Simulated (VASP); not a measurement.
# Al2O3 (Pnnm) in VASP: further runs

Aim: see how the results for Al2O3 move with the level of theory and the settings. Levels: PBEsol, r2SCAN. Tasks: single point.

Program: VASP 6.6.1. These are calculated values, not measurements. Logs are shortened: lines on timing, memory, paths and dates and some standing lists are left out, and cuts for length are marked.

## (1) The cell of the first run

The structure is orthorhombic, space group Pnnm (No. 58). Conventional cell: a = 4.614 Å, b = 9.563 Å, c = 3.120 Å, α = 90.00°, β = 90.00°, γ = 90.00°. Within 2.2 Å of Al (site symmetry m) lie 4 O at 1.68 to 1.82 Å. Within 2.2 Å of O (site symmetry 2/m) lie 2 Al at 1.68 Å. O (site symmetry m) has 3 Al at 1.82 Å within 2.4 Å.

## (2) Single point, PBEsol

INCAR reads:

```
ALGO     = Normal         # electronic algorithm
EDIFF    = 1E-6           # SCF threshold, eV
ENCUT    = 520            # plane-wave cutoff, eV
GGA      = PS             # functional
ISIF     = 2              # what is computed and relaxed
ISMEAR   = -1             # smearing method
LASPH    = True           # aspherical terms in the spheres
LCHARG   = False          # write CHGCAR
LREAL    = False          # projectors in reciprocal space
LWAVE    = False          # write WAVECAR
NBANDS   = 35             # bands
NELM     = 100            # most SCF steps
PREC     = Accurate       # precision mode
SIGMA    = 0.05           # smearing width, eV
```

KPOINTS reads:

```
k-points
0
Gamma
  6 3 9
```

POSCAR reads:

```
Al2O3
1.0
    4.6137770000      0.0000000000      0.0000000000
    0.0000000000      9.5632790000      0.0000000000
    0.0000000000      0.0000000000      3.1198620000
Al O
4 6
Direct
    0.9829750000      0.8245730000      0.0000000000
    0.0170250000      0.1754270000      0.0000000000
    0.4829750000      0.6754270000      0.5000000000
    0.5170250000      0.3245730000      0.5000000000
    0.5000000000      0.5000000000      0.5000000000
    0.1236350000      0.7530500000      0.5000000000
    0.3763650000      0.2530500000      0.0000000000
    0.6236350000      0.7469500000      0.0000000000
    0.0000000000      0.0000000000      0.0000000000
    0.8763650000      0.2469500000      0.5000000000
```

Potentials or basis: VASP PAW PBE potentials, release 64 (Al, O).

On the command line:

```
$ cat potpaw_PBE.64/Al/POTCAR potpaw_PBE.64/O/POTCAR > POTCAR
$ mpirun -np 1 vasp_std > vasp.out
```

OUTCAR:

```text
EDIFF = 1E-6
   ENCUT = 520
   GGA = PS
   ISIF = 2
   ISMEAR = -1
   LASPH = True
   LREAL = False
   NELM = 100
   PREC = Accurate

 ion  position               nearest neighbor table
   1  0.983  0.825  0.000-   9 1.68   8 1.82   6 1.82   6 1.82   3 3.13   3 3.13   3 3.13   3 3.13
                             2 3.36
   2  0.017  0.175  0.000-   9 1.68   7 1.82  10 1.82  10 1.82   4 3.13   4 3.13   4 3.13   4 3.13
                             1 3.36
   3  0.483  0.675  0.500-   5 1.68   6 1.82   8 1.82   8 1.82   1 3.13   1 3.13   1 3.13   1 3.13
                             4 3.36
   4  0.517  0.325  0.500-   5 1.68  10 1.82   7 1.82   7 1.82   2 3.13   2 3.13   2 3.13   2 3.13
                             3 3.36
   5  0.500  0.500  0.500-   3 1.68   4 1.68
   6  0.124  0.753  0.500-   3 1.82   1 1.82   1 1.82
   7  0.376  0.253  0.000-   2 1.82   4 1.82   4 1.82
   8  0.624  0.747  0.000-   1 1.82   3 1.82   3 1.82
   9  0.000  0.000  0.000-   1 1.68   2 1.68
  10  0.876  0.247  0.500-   4 1.82   2 1.82   2 1.82

  LATTYP: Found a simple orthorhombic cell.
 ALAT       =     3.1198620000
 B/A-ratio  =     1.4788400897
 C/A-ratio  =     3.0652891057

  Lattice vectors:

 A1 = (   0.0000000000,   0.0000000000,   3.1198620000)
 A2 = (   4.6137770000,   0.0000000000,   0.0000000000)
 A3 = (   0.0000000000,   9.5632790000,   0.0000000000)

Analysis of symmetry for initial positions (statically):
=====================================================================
 Subroutine PRICEL returns:
 Original cell was already a primitive cell.

 Routine SETGRP: Setting up the symmetry group for a
 simple orthorhombic supercell.

 Subroutine GETGRP returns: Found  8 space group operations
 (whereof  4 operations were pure point group operations)
 out of a pool of  8 trial point group operations.

The static configuration has the point symmetry C_2h.
 The point group associated with its full space group is D_2h.

Analysis of symmetry for dynamics (positions and initial velocities):
=====================================================================
 Subroutine PRICEL returns:
 Original cell was already a primitive cell.

 Routine SETGRP: Setting up the symmetry group for a
 simple orthorhombic supercell.

 Subroutine GETGRP returns: Found  8 space group operations
 (whereof  4 operations were pure point group operations)
 out of a pool of  8 trial point group operations.

The dynamic configuration has the point symmetry C_2h.
 The point group associated with its full space group is D_2h.

 Subroutine INISYM returns: Found  8 space group operations
 (whereof  4 operations are pure point group operations),
 and found     1 'primitive' translations

----------------------------------------------------------------------------------------

                                     Primitive cell

  volume of cell :     137.6572

  direct lattice vectors                    reciprocal lattice vectors
     4.613777000  0.000000000  0.000000000     0.216742162  0.000000000  0.000000000
     0.000000000  9.563279000  0.000000000     0.000000000  0.104566645  0.000000000
     0.000000000  0.000000000  3.119862000     0.000000000  0.000000000  0.320526998

  length of vectors
     4.613777000  9.563279000  3.119862000     0.216742162  0.104566645  0.320526998

  position of ions in fractional coordinates (direct lattice)
     0.982975000  0.824573000  0.000000000
     0.017025000  0.175427000  0.000000000
     0.482975000  0.675427000  0.500000000
     0.517025000  0.324573000  0.500000000
     0.500000000  0.500000000  0.500000000
     0.123635000  0.753050000  0.500000000
     0.376365000  0.253050000  0.000000000
     0.623635000  0.746950000  0.000000000
     0.000000000  0.000000000  0.000000000
     0.876365000  0.246950000  0.500000000

  ion indices of the primitive-cell ions
   primitive index   ion index
                 1           1
                 2           2
                 3           3
                 4           4
                 5           5
                 6           6
                 7           7
                 8           8
                 9           9
                10          10

----------------------------------------------------------------------------------------

 KPOINTS: k-points

Automatic generation of k-mesh.
 Grid dimensions read from file:
 generate k-points for:    6    3    9

 Generating k-lattice:

  Cartesian coordinates                     Fractional coordinates (reciprocal lattice)
     0.036123694  0.000000000  0.000000000     0.166666667  0.000000000  0.000000000
     0.000000000  0.034855548  0.000000000     0.000000000  0.333333333  0.000000000
     0.000000000  0.000000000  0.035614111     0.000000000  0.000000000  0.111111111

  Length of vectors
     0.036123694  0.034855548  0.035614111

  Shift w.r.t. Gamma in fractional coordinates (k-lattice)
     0.000000000  0.000000000  0.000000000

 Subroutine IBZKPT returns following result:
 ===========================================

 Found     40 irreducible k-points:

 Following reciprocal coordinates:
            Coordinates               Weight
  0.000000  0.000000  0.000000      1.000000
  0.166667  0.000000  0.000000      2.000000
  0.333333  0.000000  0.000000      2.000000
  0.500000  0.000000  0.000000      1.000000
  0.000000  0.333333  0.000000      2.000000
  0.166667  0.333333  0.000000      4.000000
[... 16 lines left out ...]
  0.333333  0.333333  0.222222      8.000000
  0.500000  0.333333  0.222222      4.000000
 [... further k-points ...]
   k-points           NKPTS =     40   k-points in BZ     NKDIM =     40   number of bands    NBANDS=     35
   number of dos      NEDOS =    301   number of ions     NIONS =     10
   total plane-waves  NPLWV =  62208
   dimension x,y,z NGX =    36 NGY =   72 NGZ =   24
   dimension x,y,z NGXF=    72 NGYF=  144 NGZF=   48
   ions per type =               4   6
   NGX,Y,Z   is equivalent  to a cutoff of  12.97, 12.52, 12.79 a.u.
   NGXF,Y,Z  is equivalent  to a cutoff of  25.94, 25.03, 25.58 a.u.
 SYSTEM =  unknown system
   PREC   = accura    normal or accurate (medium, high low for compatibility)
   ISTART =      0    job   : 0-new  1-cont  2-samecut
   ICHARG =      2    charge: 1-file 2-atom 10-const
   ISPIN  =      1    spin polarized calculation?
   LNONCOLLINEAR =      F non collinear calculations
   LSORBIT =      F    spin-orbit coupling
   LASPH  =      T    aspherical Exc in radial PAW
   ENCUT  =  520.0 eV  38.22 Ry    6.18 a.u.   8.58 17.78  5.80*2*pi/ulx,y,z
   NELM   =    100;   NELMIN=  2; NELMDL= -5     # of ELM steps
   EDIFF  = 0.1E-05   stopping-criterion for ELM
   LREAL  =      F    real-space projection
   EDIFFG = 0.1E-04   stopping-criterion for IOM
   NSW    =      0    number of steps for IOM
   IBRION =     -1    ionic relax: 0-MD 1-quasi-New 2-CG
   NFREE  =      0    steps in history (QN), initial steepest desc. (CG)
   ISIF   =      2    stress and relaxation
   ISYM   =      2    0-nonsym 1-usesym 2-fastsym
   POTIM  = 0.5000    time-step for ionic-motion
   TEBEG  =    0.0;   TEEND  =   0.0 temperature during run
   PSTRESS=    0.0 pullay stress
   NELECT =      48.0000    total number of electrons
   NUPDOWN=      -1.0000    fix difference up-down
   EMIN   =  10.00;   EMAX   =-10.00  energy-range for DOS
   EFERMI =   0.00;   METHOD = LEGACY
   ISMEAR =    -1;   SIGMA  =   0.05  broadening in eV -4-tet -1-fermi 0-gaus
   EFERMI_NEDOS =   21; number of points for ismear=-14 and -15
   IALGO  =     38    algorithm
   IMIX   =      4    mixing-type and parameters
     AMIX     =   0.40;   BMIX     =  1.00
     AMIX_MAG =   1.60;   BMIX_MAG =  1.00
  volume/ion in A,a.u.               =      13.77        92.90
  Fermi-wavevector in a.u.,A,eV,Ry     =   1.152274  2.177482 18.064926  1.327735
  Thomas-Fermi vector in A             =   2.288926
   LORBIT       =      0    0 simple, 1 ext, 2 COOP (PROOUT), +10 PAW based schemes
   GGA     = PS    functional components
   LHFCALC =     F    Hartree Fock is set to
   AEXX    =    0.0000 exact exchange contribution
   IVDW    =     0    specifies the selected vdW correction
   LEPSILON=     F    determine dielectric tensor
   LRPA    =     F    only Hartree local field effects (RPA)
 non-spin polarized calculation
  energy-cutoff  :      520.00
  volume of cell :      137.66
 maximum number of plane-waves:      3737
 NGX is ok and might be reduce to    36

 number of electron      48.0000028 magnetization

 Free energy of the ion-electron system (eV)
  ---------------------------------------------------
  ext. energy  EPLUGINS =         0.00000000
  ---------------------------------------------------
  free energy    TOTEN  =       -76.78756032 eV

  energy without entropy =      -76.78756032  energy(sigma->0) =      -76.78756032

 E-fermi :   2.9485     XC(G=0):  -8.9670

 val. band max:        1.7601451061   @ k =   0.0000   0.0000   0.0000
 cond. band min:       5.1826597561   @ k =   0.0000   0.0000   0.0000
 fundamental gap:      3.4225146500
 Fermi energy:         2.9485306377

 k-point     1 :       0.0000    0.0000    0.0000
  band No.  band energies     occupation
      1     -17.1151      2.00000
      2     -17.0405      2.00000
      3     -15.7684      2.00000
      4     -15.7412      2.00000
      5     -14.4778      2.00000
      6     -14.3608      2.00000
[... 27 lines left out ...]
     34      12.3736      0.00000
     35      13.5632      0.00000

 k-point     2 :       0.1667    0.0000    0.0000
  band No.  band energies     occupation
      1     -17.0385      2.00000
      2     -16.9651      2.00000
      3     -15.8785      2.00000
      4     -15.8424      2.00000
      5     -14.4632      2.00000
      6     -14.3646      2.00000
[... 27 lines left out ...]
     34      12.1789      0.00000
     35      13.0049      0.00000

 k-point     3 :       0.3333    0.0000    0.0000
  band No.  band energies     occupation
      1     -16.8218      2.00000
      2     -16.7517      2.00000
      3     -16.1583      2.00000
      4     -16.1068      2.00000
      5     -14.4314      2.00000
      6     -14.3771      2.00000
[... 27 lines left out ...]
     34      11.9679      0.00000
     35      12.5841      0.00000

 k-point     4 :       0.5000    0.0000    0.0000
  band No.  band energies     occupation
      1     -16.5051      2.00000
      2     -16.5051      2.00000
      3     -16.4420      2.00000
      4     -16.4420      2.00000
      5     -14.4000      2.00000
      6     -14.4000      2.00000
[... 27 lines left out ...]
     34      11.7454      0.00000
     35      12.6798      0.00000

 k-point     5 :       0.0000    0.3333    0.0000
  band No.  band energies     occupation
      1     -17.0973      2.00000
      2     -17.0599      2.00000
      3     -15.7608      2.00000
      4     -15.7473      2.00000
      5     -14.4486      2.00000
      6     -14.3902      2.00000
[... 638 lines left out ...]
 k-point    22 :       0.1667    0.3333    0.2222
  band No.  band energies     occupation
      1     -16.7653      2.00000
      2     -16.7355      2.00000
      3     -15.8426      2.00000
      4     -15.8341      2.00000
      5     -14.3710      2.00000
      6     -14.3253      2.00000
[... 27 lines left out ...]
     34      12.3838      0.00000
     35      12.8593      0.00000

 k-point    23 :       0.3333    0.3333    0.2222
  band No.  band energies     occupation
      1     -16.5853      2.00000
      2     -16.5582      2.00000
      3     -16.0536      2.00000
      4     -16.0380      2.00000
      5     -14.3542      2.00000
      6     -14.3285      2.00000
[... 27 lines left out ...]
     34      12.1703      0.00000
     35      12.7378      0.00000

 k-point    24 :       0.5000    0.3333    0.2222
  band No.  band energies     occupation
      1     -16.3371      2.00000
      2     -16.3371      2.00000
      3     -16.2945      2.00000
      4     -16.2945      2.00000
      5     -14.3380      2.00000
      6     -14.3380      2.00000
[... 27 lines left out ...]
     34      12.2555      0.00000
     35      12.4378      0.00000

 [... further k-points ...]
[... 5 lines left out ...]
  --------------------------------------------------------------------------------------
  -------------------------------------------------------------------------------------
  Total       -0.9971823     -0.2949900     -4.9566170      0.0000000      0.0000000      0.0000000
  in kB      -11.6061012     -3.4333583    -57.6895479      0.0000000      0.0000000      0.0000000
  external PRESSURE =     -24.2430025 kB  Pullay stress =       0.0000000 kB

 VOLUME and BASIS-vectors are now :
 -----------------------------------------------------------------------------
  energy-cutoff  :      520.00
  volume of cell :      137.66
      direct lattice vectors                 reciprocal lattice vectors
     4.613777000  0.000000000  0.000000000     0.216742162  0.000000000  0.000000000
     0.000000000  9.563279000  0.000000000     0.000000000  0.104566645  0.000000000
     0.000000000  0.000000000  3.119862000     0.000000000  0.000000000  0.320526998

 POSITION                                       TOTAL-FORCE (eV/Angst)
 -----------------------------------------------------------------------------------
      4.53523      7.88562      0.00000        -0.050587     -0.076521      0.000000
      0.07855      1.67766      0.00000         0.050587      0.076521     -0.000000
      2.22834      6.45930      1.55993        -0.050587      0.076521     -0.000000
      2.38544      3.10398      1.55993         0.050587     -0.076521      0.000000
      2.30689      4.78164      1.55993         0.000000      0.000000      0.000000
      0.57042      7.20163      1.55993         0.156313     -0.072050      0.000000
      1.73646      2.41999      0.00000        -0.156313     -0.072050      0.000000
      2.87731      7.14329      0.00000         0.156313      0.072050      0.000000
      0.00000      0.00000      0.00000         0.000000      0.000000      0.000000
      4.04335      2.36165      1.55993        -0.156313      0.072050      0.000000
 -----------------------------------------------------------------------------------
    total drift:                                0.000000     -0.000000     -0.000000

  FREE ENERGIE OF THE ION-ELECTRON SYSTEM (eV)
  ---------------------------------------------------
  free  energy   TOTEN  =       -76.7875603180 eV

  energy  without entropy=      -76.7875603180  energy(sigma->0) =      -76.78756032
```

Wall time 76 s (1 thread of Intel Xeon 6975P-C (Granite Rapids), shared host); peak memory 0.3 GiB.

What came out:

| Quantity | Value |
| --- | --- |
| Free energy | -76.7876 eV |
| Pressure | -2.4 GPa |
| Largest force | 0.172 eV/Å |
| Band gap on the k mesh | 3.42 eV |

Forces in eV/Å, atoms in the order of the input:
```
Al  -0.051 -0.077  0.000
Al   0.051  0.077  0.000
Al  -0.051  0.077  0.000
Al   0.051 -0.077  0.000
O    0.000  0.000  0.000
O    0.156 -0.072  0.000
O   -0.156 -0.072  0.000
O    0.156  0.072  0.000
O    0.000  0.000  0.000
O   -0.156  0.072  0.000
```

Stress tensor (GPa, compression positive):
```
-1.16  0.00  0.00
 0.00 -0.34  0.00
 0.00  0.00 -5.77
```

Caveat: the stress differs along the axes, from -6 to -0 GPa; the PAW data sets were made with another functional, which shifts forces and pressure a little. A k mesh can miss the band edges.

## (3) Single point, r2SCAN

POSCAR is that of step 2.

INCAR.step1 reads:

```
  PREC = Accurate
  ENCUT = 520
  ISMEAR = -1
  SIGMA = 0.05
  LREAL = F
  LASPH = T
  NELM = 80
  NBANDS = 35
  GGA = PE
  ALGO = Normal
  EDIFF = 1E-4
  LWAVE = T
  LCHARG = F
```

INCAR.step2 reads:

```
  PREC = Accurate
  ENCUT = 520
  EDIFF = 1E-7
  ISMEAR = -1
  SIGMA = 0.05
  LREAL = F
  LASPH = T
  NELM = 80
  ALGO = Normal
  ISIF = 2
  LWAVE = F
  LCHARG = F
  METAGGA = R2SCAN
  LMIXTAU = T
  NBANDS = 35
  ISTART = 1
```

KPOINTS reads:

```
regular mesh
0
Gamma
  6 3 9
```

Potentials or basis: VASP PAW PBE potentials, release 64 (Al, O).

On the command line:

```
$ cat potpaw_PBE.64/Al/POTCAR potpaw_PBE.64/O/POTCAR > POTCAR
$ cp INCAR.step1 INCAR
$ mpirun -np 1 vasp_std > vasp.out
$ cp INCAR.step2 INCAR
$ mpirun -np 1 vasp_std > vasp.out
```

Run time: 4.3 min. Hardware: 1 thread of Intel Xeon 6975P-C (Granite Rapids), shared host; peak memory 0.33 GiB.

The run converged. Its results:

```
Free energy            : -94.6519 eV
Pressure               : -4.2 GPa
Largest force          : 0.213 eV/Å
Band gap on the k mesh : 4.11 eV
```

Forces in eV/Å, atoms in the order of the input:
```
Al  -0.099 -0.070  0.000
Al   0.099  0.070  0.000
Al  -0.099  0.070  0.000
Al   0.099 -0.070  0.000
O    0.000  0.000  0.000
O    0.213 -0.016  0.000
O   -0.213 -0.016  0.000
O    0.213  0.016  0.000
O    0.000  0.000  0.000
O   -0.213  0.016  0.000
```

Stress tensor (GPa, compression positive):
```
-2.35  0.00  0.00
 0.00 -2.57  0.00
 0.00  0.00 -7.77
```

Levels at points of the mesh, in eV from the valence-band top:
```tsv
k point	band 22	band 23	band 24	band 25	band 26	band 27
(0.00, 0.00, 0.00)	-0.54	-0.06	0.00	4.11	5.81	6.72
(0.50, 0.00, 0.00)	-0.90	-0.02	-0.02	6.66	6.66	7.26
```

Caveat: the stress differs along the axes, from -8 to -2 GPa; the PAW data sets were made with another functional, which shifts forces and pressure a little. A k mesh can miss the band edges.
